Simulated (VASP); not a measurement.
# InSb (F-43m) in VASP: elastic constants with PBEsol

Aim: the elastic constants of InSb with PBEsol.

Program: VASP 6.6.1. These are calculated values, not measurements. Logs are shortened: lines on timing, memory, paths and dates and some standing lists are left out, and cuts for length are marked.

### 1 The cell of the first run

It takes space group F-43m (No. 216, cubic). Conventional cell: a = 6.076 Å, b = 6.076 Å, c = 6.076 Å, α = 90.00°, β = 90.00°, γ = 90.00°. Within 3.5 Å of In (site symmetry -43m) lie 4 Sb at 2.63 Å. Within 3.5 Å of Sb (site symmetry -43m) lie 4 In at 2.63 Å.

### 2 Elastic constants, PBEsol

Contents of INCAR:

```
PREC = Accurate ; ENCUT = 600
EDIFF = 1E-8 ; ISMEAR = 0
SIGMA = 0.01 ; LREAL = F
LASPH = T ; NELM = 100
ALGO = Normal ; ISIF = 3
LWAVE = F ; LCHARG = F
GGA = PS ; NBANDS = 16
IBRION = 6 ; NFREE = 2
POTIM = 0.015 ; NSW = 1
```

Contents of KPOINTS:

```
regular mesh
0
Gamma
  12 12 12
```

Contents of POSCAR:

```
InSb
1.0
    0.0000000000      3.0377829116      3.0377829116
    3.0377829116      0.0000000000      3.0377829116
    3.0377829116      3.0377829116      0.0000000000
In Sb
1 1
Direct
    0.0000000000      0.0000000000      0.0000000000
    0.7500000000      0.7500000000      0.7500000000
```

Potentials or basis: VASP PAW PBE potentials, release 64 (In_d, Sb).

Run with:

```console
> cat potpaw_PBE.64/In_d/POTCAR potpaw_PBE.64/Sb/POTCAR > POTCAR
> mpirun -np 1 vasp_std > vasp.out
```

OUTCAR:

```text
PREC = Accurate
   ENCUT = 600
   EDIFF = 1E-8
   ISMEAR = 0
   LREAL = F
   LASPH = T
   NELM = 100
   ISIF = 3
   GGA = PS
   IBRION = 6
   NFREE = 2
   POTIM = 0.015
   NSW = 1

 ion  position               nearest neighbor table
   1  0.000  0.000  0.000-   2 2.63   2 2.63   2 2.63   2 2.63
   2  0.750  0.750  0.750-   1 2.63   1 2.63   1 2.63   1 2.63

  LATTYP: Found a face centered cubic cell.
 ALAT       =     6.0755658232

  Lattice vectors:

 A1 = (   0.0000000000,   3.0377829116,   3.0377829116)
 A2 = (   3.0377829116,   0.0000000000,   3.0377829116)
 A3 = (   3.0377829116,   3.0377829116,   0.0000000000)

Analysis of symmetry for initial positions (statically):
=====================================================================
 Subroutine PRICEL returns:
 Original cell was already a primitive cell.

 Routine SETGRP: Setting up the symmetry group for a
 face centered cubic supercell.

 Subroutine GETGRP returns: Found 24 space group operations
 (whereof 24 operations were pure point group operations)
 out of a pool of 48 trial point group operations.

The static configuration has the point symmetry T_d .

Analysis of symmetry for dynamics (positions and initial velocities):
=====================================================================
 Subroutine PRICEL returns:
 Original cell was already a primitive cell.

 Routine SETGRP: Setting up the symmetry group for a
 face centered cubic supercell.

 Subroutine GETGRP returns: Found 24 space group operations
 (whereof 24 operations were pure point group operations)
 out of a pool of 48 trial point group operations.

The dynamic configuration has the point symmetry T_d .

 Subroutine INISYM returns: Found 24 space group operations
 (whereof 24 operations are pure point group operations),
 and found     1 'primitive' translations

----------------------------------------------------------------------------------------

                                     Primitive cell

  volume of cell :      56.0661

  direct lattice vectors                    reciprocal lattice vectors
     0.000000000  3.037782912  3.037782912    -0.164593723  0.164593723  0.164593723
     3.037782912  0.000000000  3.037782912     0.164593723 -0.164593723  0.164593723
     3.037782912  3.037782912  0.000000000     0.164593723  0.164593723 -0.164593723

  length of vectors
     4.296073793  4.296073793  4.296073793     0.285084691  0.285084691  0.285084691

  position of ions in fractional coordinates (direct lattice)
     0.000000000  0.000000000  0.000000000
     0.750000000  0.750000000  0.750000000

  ion indices of the primitive-cell ions
   primitive index   ion index
                 1           1
                 2           2

----------------------------------------------------------------------------------------

 KPOINTS: regular mesh

Automatic generation of k-mesh.
 Grid dimensions read from file:
 generate k-points for:   12   12   12

 Generating k-lattice:

  Cartesian coordinates                     Fractional coordinates (reciprocal lattice)
    -0.013716144  0.013716144  0.013716144     0.083333333  0.000000000  0.000000000
[... 100 lines left out ...]

 number of electron      18.0000004 magnetization

 Free energy of the ion-electron system (eV)
  ---------------------------------------------------
  ext. energy  EPLUGINS =         0.00000000
  ---------------------------------------------------
  free energy    TOTEN  =        -7.19169250 eV

  energy without entropy =       -7.19169250  energy(sigma->0) =       -7.19169250

------------------------ aborting loop because EDIFF is reached ----------------------------------------

  FORCE on cell =-STRESS in cart. coord.  units (eV):
  Direction    XX          YY          ZZ          XY          YZ          ZX
  --------------------------------------------------------------------------------------
  -------------------------------------------------------------------------------------
  Total        5.2765511      5.2765511      5.2765511     -0.0000000      0.0000000      0.0000000
  in kB      150.7858293    150.7858293    150.7858293     -0.0000000      0.0000000      0.0000000
  external PRESSURE =     150.7858293 kB  Pullay stress =       0.0000000 kB
[... 89 lines left out ...]
  FREE ENERGIE OF THE ION-ELECTRON SYSTEM (eV)
  ---------------------------------------------------
  free  energy   TOTEN  =        -7.1078127079 eV

  energy  without entropy=       -7.1078127079  energy(sigma->0) =       -7.10781271

[... ionic steps 4 to 14 ...]

--------------------------------------- Ionic step       15  -------------------------------------------

 number of electron      18.0000001 magnetization

------------------------ aborting loop because EDIFF is reached ----------------------------------------
[... 67 lines left out ...]
--------------------------------------- Ionic step       17  -------------------------------------------

 number of electron      18.0000004 magnetization

 Free energy of the ion-electron system (eV)
  ---------------------------------------------------
  ext. energy  EPLUGINS =         0.00000000
  ---------------------------------------------------
  free energy    TOTEN  =        -7.19041983 eV

  energy without entropy =       -7.19041983  energy(sigma->0) =       -7.19041983

 E-fermi :   7.3993     XC(G=0):  -9.7182

 val. band max:        7.2954323198   @ k =   0.0000   0.0000   0.0000
 cond. band min:       8.0513130563   @ k =   0.0000   0.4167   0.4167
 fundamental gap:      0.7558807365
 Fermi energy:         7.3992938344

 k-point     1 :       0.0000    0.0000    0.0000
  band No.  band energies     occupation
      1      -7.8756      2.00000
      2      -7.8708      2.00000
      3      -7.8651      2.00000
      4      -7.7127      2.00000
      5      -7.7126      2.00000
      6      -4.9184      2.00000
[... 433 lines left out ...]
      3      -7.8218      2.00000
      4      -7.7176      2.00000
      5      -7.7110      2.00000
      6      -2.7788      2.00000
[... 8 lines left out ...]
     15      15.8475      0.00000
     16      16.1231      0.00000

 [... further k-points ...]
[... 5 lines left out ...]
  --------------------------------------------------------------------------------------
  -------------------------------------------------------------------------------------
  Total        5.2757482      5.2803014      5.2803014      0.0000000     -0.2510020      0.0000000
  in kB      150.7628845    150.8930004    150.8930004      0.0000000     -7.1727804      0.0000000
  external PRESSURE =     150.8496284 kB  Pullay stress =       0.0000000 kB
[... 17 lines left out ...]
  FREE ENERGIE OF THE ION-ELECTRON SYSTEM (eV)
  ---------------------------------------------------
  free  energy   TOTEN  =        -7.1904198269 eV

  energy  without entropy=       -7.1904198269  energy(sigma->0) =       -7.19041983

 INTERNAL STRAIN TENSORS FROM STRAINED CELLS
 ============================================

 INTERNAL STRAIN TENSOR FOR ION    1 for displacements in x,y,z  (eV/Angst):
          X           Y           Z          XY          YZ          ZX
  --------------------------------------------------------------------------------
  x     0.00000     0.00000     0.00000    -0.00000   -16.70580     0.00000
  y    -0.00000    -0.00000     0.00000    -0.00000     0.00000   -16.70612
  z     0.00000     0.00000     0.00000   -16.70639    -0.00000     0.00000

 INTERNAL STRAIN TENSORS FROM DISPLACED ATOMS
 ============================================

 INTERNAL STRAIN TENSOR FOR ION    1 for displacements in x,y,z  (eV/Angst):
          X           Y           Z          XY          YZ          ZX
  --------------------------------------------------------------------------------
  x     0.00000     0.00000     0.00000     0.00000   -16.74154     0.00000
  y     0.00000     0.00000     0.00000     0.00000     0.00000   -16.74154
  z     0.00000     0.00000     0.00000   -16.74154     0.00000     0.00000

 INTERNAL STRAIN TENSOR FOR ION    2 for displacements in x,y,z  (eV/Angst):
          X           Y           Z          XY          YZ          ZX
  --------------------------------------------------------------------------------
  x    -0.00000     0.00000     0.00000     0.00000    16.73682     0.00000
  y     0.00000    -0.00000     0.00000     0.00000     0.00000    16.73682
  z     0.00000     0.00000    -0.00000    16.73682     0.00000     0.00000

 Eigenvectors and eigenvalues of the dynamical matrix
 ----------------------------------------------------

   1 f  =    6.841720 THz    42.987796 2PiTHz  228.215220 cm-1    28.295068 meV
             X         Y         Z           dx          dy          dz
      0.000000  0.000000  0.000000     0.000000    0.717513    0.000000
      4.556674  4.556674  4.556674     0.000000   -0.696545    0.000000
[... 21 lines left out ...]
   6 f/i=    0.001217 THz     0.007649 2PiTHz    0.040609 cm-1     0.005035 meV
             X         Y         Z           dx          dy          dz
      0.000000  0.000000  0.000000     0.000000    0.000000   -0.696545
      4.556674  4.556674  4.556674     0.000000    0.000000   -0.717513

--------------------------------------------------------------------------------------------------------

 ELASTIC MODULI CONTR FROM IONIC RELAXATION (kBar)
 Direction    XX          YY          ZZ          XY          YZ          ZX
 --------------------------------------------------------------------------------
 XX          -0.0000     -0.0000     -0.0000      0.0000      0.0000      0.0000
 YY          -0.0000     -0.0000     -0.0000      0.0000      0.0000      0.0000
 ZZ          -0.0000     -0.0000     -0.0000      0.0000      0.0000      0.0000
 XY           0.0000      0.0000      0.0000   -707.5015     -0.0000      0.0000
 YZ           0.0000      0.0000      0.0000     -0.0000   -707.5015      0.0000
 ZX           0.0000      0.0000      0.0000      0.0000      0.0000   -707.5015
 --------------------------------------------------------------------------------

 TOTAL ELASTIC MODULI (kBar)
 Direction    XX          YY          ZZ          XY          YZ          ZX
 --------------------------------------------------------------------------------
 XX        1044.0557    857.7566    857.7566      0.0000     -0.0000     -0.0000
 YY         857.7566   1044.0557    857.7566      0.0000      0.0000      0.0000
 ZZ         857.7566    857.7566   1044.0557     -0.0000      0.0000     -0.0000
 XY           0.0000      0.0000     -0.0000    229.2672     -0.0000      0.0000
 YZ          -0.0000      0.0000      0.0000     -0.0000    229.2672      0.0000
 ZX          -0.0000      0.0000     -0.0000      0.0000      0.0000    229.2672
 --------------------------------------------------------------------------------
```

Run time: 32 min. Hardware: 1 thread of Intel Xeon 6975P-C (Granite Rapids), shared host; peak memory 0.88 GiB.

What came out:

```
Elastic constants C11, C12, C44                         : 119, 101, 23 GPa
Voigt bulk modulus                                      : 107 GPa
Highest phonon frequency at Γ, LO-TO splitting left out : 228 cm⁻¹
```

Phonon frequencies in cm⁻¹ (negative: imaginary):
```csv
q point,frequencies
"(0.000, 0.000, 0.000)",0 0 0 228 228 228
```

Elastic tensor in Voigt notation (GPa, in the Cartesian axes of the cell as first typed):
```
119 101 101   0   0   0
101 119 101   0   0   0
101 101 119   0   0   0
  0   0   0  23   0   0
  0   0   0   0  23   0
  0   0   0   0   0  23
```

Clamped-ion elastic tensor (GPa):
```
119 101 101   0   0   0
101 119 101   0   0   0
101 101 119   0   0   0
  0   0   0  94   0   0
  0   0   0   0  94   0
  0   0   0   0   0  94
```

Pressure term: the cell is under a pressure of 15.1 GPa, the mean of the first three numbers on the first "in kB" line of OUTCAR. With IBRION = 6, VASP's tables follow a convention in which the nine constants of the upper-left block (C11, C12, …, C33) lack the cell's pressure, while stability, moduli and sound speeds follow from the slopes of stress against strain, which include it. So 15.1 GPa was added to those nine, and the others, such as C44, are unchanged. That makes C11 119 GPa in place of 104, and the Voigt bulk modulus 107 GPa in place of 92. The table in the OUTCAR excerpt is as VASP printed it.

Caveat: the cell is under stress, which shifts elastic constants; the PAW data sets were made with another functional, which shifts forces and pressure a little; spin-orbit coupling is left out, which moves the levels of the heavy elements.
